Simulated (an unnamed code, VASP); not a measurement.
# One calculation of Ti2Be, two programs

File INCAR:

```
PREC = Accurate ; ENCUT = 600
EDIFF = 1E-6 ; ISMEAR = 0
SIGMA = 0.1 ; LREAL = F
LASPH = T ; NELM = 80
ALGO = Normal ; ISIF = 3
LWAVE = F ; LCHARG = F
GGA = PE ; IBRION = 2
NSW = 90 ; EDIFFG = -0.04
```

The input KPOINTS:

```
regular mesh
0
Gamma
  6 6 6
```

POSCAR

```
Ti2Be
1.0
    1.5358923045      0.8867478355      4.6387876607
   -1.5358923045      0.8867478355      4.6387876607
    0.0000000000     -1.7734956709      4.6387876607
Ti Be
2 1
Direct
    0.7500000000      0.7500000000      0.7500000000
    0.2500000000      0.2500000000      0.2500000000
    0.0000000000      0.0000000000      0.0000000000
```

Input for the unnamed code:

```yaml
crystal:
  lattice:
    - [1.5358923045, 0.8867478355, 4.6387876607]
    - [-1.5358923045, 0.8867478355, 4.6387876607]
    - [0.0, -1.7734956709, 4.6387876607]
  atoms:
    - { symbol: Ti, position: [0.75, 0.75, 0.75] }
    - { symbol: Ti, position: [0.25, 0.25, 0.25] }
    - { symbol: Be, position: [0.0, 0.0, 0.0] }
basis:
  ecutwfc: 420
kpoints:
  mp_grid: { grid: [6, 6, 6] }
hamiltonian:
  xc: pbe
scf:
  occupations: { method: gaussian, width: 0.1 }
  lower_state_search: "off"
output:
  forces: true
  stress: true
  eigenvalues: true
relax:
  adjacent_minimum: "off"
  f_tol: 0.04
  max_steps: 70
  cell: { stress_tol: 0.4 }
```

Alike in both runs: task relaxation of cell and atoms; functional PBE; k mesh 6 × 6 × 6; occupations gaussian, width 0.1 eV; no spin polarisation.

|  | VASP | unnamed code |
| --- | --- | --- |
| version | VASP 6.6.1 | unnamed code |
| potentials or method | VASP PAW PBE potentials, release 64 (Ti_sv, Be) | scalar-relativistic, plane waves, PAW |
| plane-wave cutoff (eV) | 600 | 420 |
| valence electrons in the cell | 26 | 26 |

```csv
,VASP,unnamed code,unnamed code less VASP
"gap on the k mesh at the Fermi level, each at its own relaxed structure (eV)",none,none,-
relaxed volume (Å³/atom),15.04,15.09,+0.048
relaxed length of the cell vector where the two differ most in proportion (Å),6.396,6.421,+0.0245
```

A gap of «none» marks a metal or a gap that the smearing closes.

The k mesh is coarse, so the values compare programs but aren't converged. Noted on VASP's run: the volume moved by over 15 %.

Time and hardware:

- unnamed code: 39 s of wall time on 1 thread of an Arm Neoverse N1, started by `dft run input.yaml --threads 1 --pin off --max-ram 2560MiB --backend cpu --events-out ev --progress --plain --runs-dir out`.

Each run was timed once on a shared host, so it is rough. The unnamed code's time covers its whole relaxation, of 13 steps. The unnamed code was a development build. These times show the scale of the cost.
